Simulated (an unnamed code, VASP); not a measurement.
One calculation of W3C2, two programs

```xyz
5
Lattice="3.5816 0.0000 0.0000 -1.7908 3.1018 0.0000 0.0000 0.0000 7.7544" Properties=species:S:1:pos:R:3 pbc="T T T"
W     0.0000    0.0000    6.6430
W     0.0000    0.0000    1.1114
W     0.0000    0.0000    3.8772
C     0.0000    2.0679    3.8772
C     1.7908    1.0339    3.8772
```

Alike in both runs: functional PBE; k mesh 12 × 12 × 6; occupations gaussian, width 0.1 eV; no spin polarisation.

The unnamed code relaxed the structure, and its values are those at the end. VASP's run is a single point on that final structure, the one shown.

```csv
,VASP,unnamed code
version,VASP 6.6.1,unnamed code
potentials or method,"VASP PAW PBE potentials, release 64 (W_sv, C)","scalar-relativistic, plane waves, PAW"
plane-wave cutoff (eV),520,420
valence electrons in the cell,50,50
```

The unnamed code gave:

```
gap on the k mesh at the Fermi level (eV) : none
pressure (GPa)                            : 0.0
rms of the force components (eV/Å)        : 0.001
```

Question: What did VASP give for the same quantities?

Answer: gap on the k mesh at the Fermi level (eV): none; pressure (GPa): 0.9; rms of the force components (eV/Å): 0.142.

A gap of «none» marks a metal or a gap that the smearing closes. One of these differences is far larger than is usual between the two programs; its cause wasn't traced. The functional is the same, so the differences come from potentials, cutoffs and numerics.

Neither program's run includes spin-orbit coupling.

Cost of the runs:

|  | unnamed code | VASP |
| --- | --- | --- |
| wall time | 18 s | not given |
| run on | 1 thread | 1 core |
| processor | AMD EPYC 9R45 (Zen 5) | Intel Xeon 6975P-C (Granite Rapids) |
| launch command | `dft run input.yaml --threads 1 --pin off --max-ram 2560MiB --backend cpu --events-out ev --progress --plain --runs-dir out` | `mpirun -np 1 vasp_std > vasp.out` |

Each time is that of a single run on a host shared with other jobs, which can slow it. The unnamed code's time covers its whole relaxation, of 5 steps. The unnamed code was a development build.
